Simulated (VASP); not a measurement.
# MnS (F-43m) in VASP: single point with LDA

Aim: the single point of MnS with LDA.

Everything below comes from runs of VASP 6.6.1. Logs are shortened: lines on timing, memory, paths and dates and some standing lists are left out, and cuts for length are marked.

### 1 The cell of the first run

Symmetry: F-43m, No. 216, cubic system. Conventional cell: a = 5.600 Å, b = 5.600 Å, c = 5.600 Å, α = 90.00°, β = 90.00°, γ = 90.00°. Mn (site symmetry -43m) has 4 S at 2.42 Å within 3.2 Å. Within 3.2 Å of S (site symmetry -43m) lie 4 Mn at 2.42 Å.

### 2 Single point, LDA, collinear spin, ferromagnetic start

Contents of INCAR:

```
SYSTEM = MnS
PREC = Accurate ; ENCUT = 500
EDIFF = 1E-6 ; ISMEAR = 1
SIGMA = 0.1 ; LREAL = .FALSE.
LASPH = .TRUE. ; NELM = 200
ALGO = Normal ; ISIF = 2
LWAVE = .FALSE. ; LCHARG = .FALSE.
ISPIN = 2 ; MAGMOM = 4 0
LORBIT = 11 ; LMAXMIX = 4
NBANDS = 20 ; GGA_COMPAT = .FALSE.
```

Contents of KPOINTS:

```
regular mesh
0
G
  7 7 7
  0 0 0
```

Contents of POSCAR:

```
MnS
1.0
    3.9597980000      0.0000000000      0.0000000000
    1.9798990000      3.4292856619      0.0000000000
    1.9798990000      1.1430952206      3.2331615282
Mn S
1 1
Direct
    0.0000000000      0.0000000000      0.0000000000
    0.2500000000      0.2500000000      0.2500000000
```

Potentials or basis: VASP PAW LDA potentials, release 64 (Mn_pv, S).

Command:

```
cat potpaw_LDA.64/Mn_pv/POTCAR potpaw_LDA.64/S/POTCAR > POTCAR
mpirun -np 1 vasp_std > vasp.out
```

OUTCAR:

```text
SYSTEM = MnS
   PREC = Accurate
   ENCUT = 500
   EDIFF = 1E-6
   ISMEAR = 1
   LREAL = .FALSE.
   LASPH = .TRUE.
   NELM = 200
   ISIF = 2
   ISPIN = 2
   LORBIT = 11

 ion  position               nearest neighbor table
   1  0.000  0.000  0.000-   2 2.42   2 2.42   2 2.42   2 2.42
   2  0.250  0.250  0.250-   1 2.42   1 2.42   1 2.42   1 2.42

  LATTYP: Found a face centered cubic cell.
 ALAT       =     5.6000000359

  Lattice vectors:

 A1 = (   3.9597980000,   0.0000000000,   0.0000000000)
 A2 = (   1.9798990000,   3.4292856619,   0.0000000000)
 A3 = (   1.9798990000,   1.1430952206,   3.2331615282)

Analysis of symmetry for initial positions (statically):
=====================================================================
 Subroutine PRICEL returns:
 Original cell was already a primitive cell.

 Routine SETGRP: Setting up the symmetry group for a
 face centered cubic supercell.

 Subroutine GETGRP returns: Found 24 space group operations
 (whereof 24 operations were pure point group operations)
 out of a pool of 48 trial point group operations.

The static configuration has the point symmetry T_d .

Analysis of symmetry for dynamics (positions and initial velocities):
=====================================================================
 Subroutine PRICEL returns:
 Original cell was already a primitive cell.

 Routine SETGRP: Setting up the symmetry group for a
 face centered cubic supercell.

 Subroutine GETGRP returns: Found 24 space group operations
 (whereof 24 operations were pure point group operations)
 out of a pool of 48 trial point group operations.

The dynamic configuration has the point symmetry T_d .

Analysis of structural, dynamic, and magnetic symmetry:
=====================================================================
 Subroutine PRICEL returns:
 Original cell was already a primitive cell.

 Routine SETGRP: Setting up the symmetry group for a
 face centered cubic supercell.

 Subroutine GETGRP returns: Found 24 space group operations
 (whereof 24 operations were pure point group operations)
 out of a pool of 48 trial point group operations.

The overall configuration has the point symmetry T_d .

 Subroutine INISYM returns: Found 24 space group operations
 (whereof 24 operations are pure point group operations),
 and found     1 'primitive' translations

----------------------------------------------------------------------------------------

                                     Primitive cell

  volume of cell :      43.9040

  direct lattice vectors                    reciprocal lattice vectors
     3.959798000  0.000000000  0.000000000     0.252538135 -0.145802960 -0.103098262
     1.979899000  3.429285662  0.000000000     0.000000000  0.291605920 -0.103098262
     1.979899000  1.143095221  3.233161528     0.000000000  0.000000000  0.309294785

  length of vectors
     3.959798000  3.959798000  3.959798000     0.309294785  0.309294785  0.309294785

  position of ions in fractional coordinates (direct lattice)
     0.000000000  0.000000000  0.000000000
     0.250000000  0.250000000  0.250000000

  ion indices of the primitive-cell ions
   primitive index   ion index
                 1           1
                 2           2

----------------------------------------------------------------------------------------

 KPOINTS: regular mesh

Automatic generation of k-mesh.
 Grid dimensions read from file:
 generate k-points for:    7    7    7

 Generating k-lattice:

  Cartesian coordinates                     Fractional coordinates (reciprocal lattice)
     0.036076876 -0.020828994 -0.014728323     0.142857143  0.000000000  0.000000000
     0.000000000  0.041657989 -0.014728323     0.000000000  0.142857143  0.000000000
     0.000000000  0.000000000  0.044184969     0.000000000  0.000000000  0.142857143

  Length of vectors
     0.044184969  0.044184969  0.044184969

  Shift w.r.t. Gamma in fractional coordinates (k-lattice)
     0.000000000  0.000000000  0.000000000

 Subroutine IBZKPT returns following result:
 ===========================================

 Found     20 irreducible k-points:

 Following reciprocal coordinates:
            Coordinates               Weight
  0.000000  0.000000  0.000000      1.000000
  0.142857 -0.000000  0.000000      8.000000
  0.285714 -0.000000 -0.000000      8.000000
  0.428571 -0.000000 -0.000000      8.000000
  0.142857  0.142857 -0.000000      6.000000
  0.285714  0.142857  0.000000     24.000000
[... 12 lines left out ...]
 -0.428571  0.428571  0.142857     24.000000
 -0.285714  0.428571  0.142857     24.000000
   k-points           NKPTS =     20   k-points in BZ     NKDIM =     20   number of bands    NBANDS=     20
   number of dos      NEDOS =    301   number of ions     NIONS =      2
   total plane-waves  NPLWV =  27000
   dimension x,y,z NGX =    30 NGY =   30 NGZ =   30
   dimension x,y,z NGXF=    60 NGYF=   60 NGZF=   60
   ions per type =               1   1
   NGX,Y,Z   is equivalent  to a cutoff of  12.60, 12.60, 12.60 a.u.
   NGXF,Y,Z  is equivalent  to a cutoff of  25.19, 25.19, 25.19 a.u.
 SYSTEM =  MnS
   PREC   = accura    normal or accurate (medium, high low for compatibility)
   ISTART =      0    job   : 0-new  1-cont  2-samecut
   ICHARG =      2    charge: 1-file 2-atom 10-const
   ISPIN  =      2    spin polarized calculation?
   LNONCOLLINEAR =      F non collinear calculations
   LSORBIT =      F    spin-orbit coupling
   LASPH  =      T    aspherical Exc in radial PAW
   ENCUT  =  500.0 eV  36.75 Ry    6.06 a.u.   7.22  7.22  7.22*2*pi/ulx,y,z
   NELM   =    200;   NELMIN=  2; NELMDL= -5     # of ELM steps
   EDIFF  = 0.1E-05   stopping-criterion for ELM
   LREAL  =      F    real-space projection
   EDIFFG = 0.1E-04   stopping-criterion for IOM
   NSW    =      0    number of steps for IOM
   IBRION =     -1    ionic relax: 0-MD 1-quasi-New 2-CG
   NFREE  =      0    steps in history (QN), initial steepest desc. (CG)
   ISIF   =      2    stress and relaxation
   ISYM   =      2    0-nonsym 1-usesym 2-fastsym
   POTIM  = 0.5000    time-step for ionic-motion
   TEBEG  =    0.0;   TEEND  =   0.0 temperature during run
   PSTRESS=    0.0 pullay stress
   NELECT =      19.0000    total number of electrons
   NUPDOWN=      -1.0000    fix difference up-down
   EMIN   =  10.00;   EMAX   =-10.00  energy-range for DOS
   EFERMI =   0.00;   METHOD = LEGACY
   ISMEAR =     1;   SIGMA  =   0.10  broadening in eV -4-tet -1-fermi 0-gaus
   EFERMI_NEDOS =   21; number of points for ismear=-14 and -15
   IALGO  =     38    algorithm
   IMIX   =      4    mixing-type and parameters
     AMIX     =   0.40;   BMIX     =  1.00
     AMIX_MAG =   1.60;   BMIX_MAG =  1.00
  volume/ion in A,a.u.               =      21.95       148.14
  Fermi-wavevector in a.u.,A,eV,Ry     =   1.238297  2.340041 20.862879  1.533378
  Thomas-Fermi vector in A             =   2.372828
   LORBIT       =     11    0 simple, 1 ext, 2 COOP (PROOUT), +10 PAW based schemes
   GGA     = CA    functional components
   LHFCALC =     F    Hartree Fock is set to
   AEXX    =    0.0000 exact exchange contribution
   IVDW    =     0    specifies the selected vdW correction
   LEPSILON=     F    determine dielectric tensor
   LRPA    =     F    only Hartree local field effects (RPA)
 spin polarized calculation
 Methfessel and Paxton  Order N= 1 SIGMA  =   0.10
  energy-cutoff  :      500.00
  volume of cell :       43.90
 maximum number of plane-waves:      1139
 NGX is ok and might be reduce to    30

 number of electron      18.9999987 magnetization       4.7234172

 Free energy of the ion-electron system (eV)
  ---------------------------------------------------
  ext. energy  EPLUGINS =         0.00000000
  ---------------------------------------------------
  free energy    TOTEN  =       -14.83022740 eV

  energy without entropy =      -14.82948269  energy(sigma->0) =      -14.82997916

 E-fermi :   4.0219     XC(G=0):  -9.7324

 val. band max:        4.0125267209   @ k =  -0.4286   0.4286   0.1429
 cond. band min:       4.1145134630   @ k =   0.1429   0.1429  -0.0000
 fundamental gap:      0.1019867421
 Fermi energy:         4.0219384963

 spin component 1

 k-point     1 :       0.0000    0.0000    0.0000
  band No.  band energies     occupation
      1     -45.8543      1.00000
      2     -45.8543      1.00000
      3     -45.8543      1.00000
      4      -9.6246      1.00000
      5      -0.5174      1.00000
      6      -0.5174      1.00000
[... 12 lines left out ...]
     19      16.0535      0.00000
     20      16.8484      0.00000
[... 415 lines left out ...]
 k-point    20 :      -0.2857    0.4286    0.1429
  band No.  band energies     occupation
      1     -45.8570      1.00000
      2     -45.8564      1.00000
      3     -45.8555      1.00000
      4      -8.7310      1.00000
      5      -1.0074      1.00000
      6      -0.6998      1.00000
[... 12 lines left out ...]
     19      17.8650      0.00000
     20      18.2638      0.00000
 Fermi energy:         4.0219384963

 spin component 2

 k-point     1 :       0.0000    0.0000    0.0000
  band No.  band energies     occupation
      1     -41.7946      1.00000
      2     -41.7946      1.00000
      3     -41.7946      1.00000
      4      -9.3053      1.00000
      5       0.8986      1.00000
      6       0.8986      1.00000
[... 12 lines left out ...]
     19      16.7878      0.00000
     20      17.6110      0.00000
[... 415 lines left out ...]
 k-point    20 :      -0.2857    0.4286    0.1429
  band No.  band energies     occupation
      1     -41.7986      1.00000
      2     -41.7976      1.00000
      3     -41.7963      1.00000
      4      -8.4456      1.00000
      5      -0.2636      1.00000
      6      -0.0151      1.00000
[... 12 lines left out ...]
     19      18.4571      0.00000
     20      18.8147      0.00000

------------------------ aborting loop because EDIFF is reached ----------------------------------------

  FORCE on cell =-STRESS in cart. coord.  units (eV):
  Direction    XX          YY          ZZ          XY          YZ          ZX
  --------------------------------------------------------------------------------------
  -------------------------------------------------------------------------------------
  Total       -1.7302512     -1.7302512     -1.7302512     -0.0000000      0.0000000      0.0000000
  in kB      -63.1416074    -63.1416074    -63.1416074     -0.0000000      0.0000000      0.0000000
  external PRESSURE =     -63.1416074 kB  Pullay stress =       0.0000000 kB

 VOLUME and BASIS-vectors are now :
 -----------------------------------------------------------------------------
  energy-cutoff  :      500.00
  volume of cell :       43.90
      direct lattice vectors                 reciprocal lattice vectors
     3.959798000  0.000000000  0.000000000     0.252538135 -0.145802960 -0.103098262
     1.979899000  3.429285662  0.000000000     0.000000000  0.291605920 -0.103098262
     1.979899000  1.143095221  3.233161528     0.000000000  0.000000000  0.309294785

 POSITION                                       TOTAL-FORCE (eV/Angst)
 -----------------------------------------------------------------------------------
      0.00000      0.00000      0.00000         0.000000      0.000000     -0.000000
      1.97990      1.14310      0.80829        -0.000000     -0.000000      0.000000
 -----------------------------------------------------------------------------------
    total drift:                                0.000000      0.000000     -0.000000

  FREE ENERGIE OF THE ION-ELECTRON SYSTEM (eV)
  ---------------------------------------------------
  free  energy   TOTEN  =       -14.8302273958 eV

  energy  without entropy=      -14.8294826945  energy(sigma->0) =      -14.82997916

 total charge

# of ion       s       p       d       tot
------------------------------------------
    1        0.266   6.210   4.931  11.407
    2        1.317   2.404   0.000   3.721
--------------------------------------------------
tot          1.584   8.614   4.931  15.128

 magnetization (x)

# of ion       s       p       d       tot
------------------------------------------
    1        0.043   0.057   4.059   4.160
    2        0.011   0.073   0.000   0.083
--------------------------------------------------
tot          0.054   0.130   4.059   4.243
```

Run time: 34 s. Hardware: 1 thread of Intel Xeon (Emerald Rapids), shared host; peak memory 0.17 GiB.

What came out:

```
Free energy                                           : -14.8302 eV
Pressure                                              : -6.3 GPa
Net moment                                            : 4.72 μB per cell
Site moments                                          : Mn +4.16; S +0.08 μB
Valence electrons inside the program's atomic spheres : Mn 11.41; S 3.72
```

Levels at points of the mesh, in eV from the Fermi level:
Spin up:
```
           k point  band 8  band 9  band 10  band 11  band 12  band 13  band 14  band 15  band 16  band 17
(0.00, 0.00, 0.00)   -2.74   -2.74     0.59     0.59     0.59     1.14     6.07     6.07     6.07    10.93
```
Spin down:
```
           k point  band 4  band 5  band 6  band 7  band 8  band 9  band 10  band 11
(0.00, 0.00, 0.00)  -13.33   -3.12   -3.12   -3.12    0.71    0.71     1.85     3.02
```

Caveat: the cell stands under tension; a cell with one magnetic atom can't hold antiferromagnetic order, which such compounds often take; semilocal functionals often make such compounds metallic where correlation or magnetic order opens a gap, which also shifts bond lengths. With open d or f shells a metallic result of LDA can be an artefact of self-interaction; +U or a hybrid may open a gap.
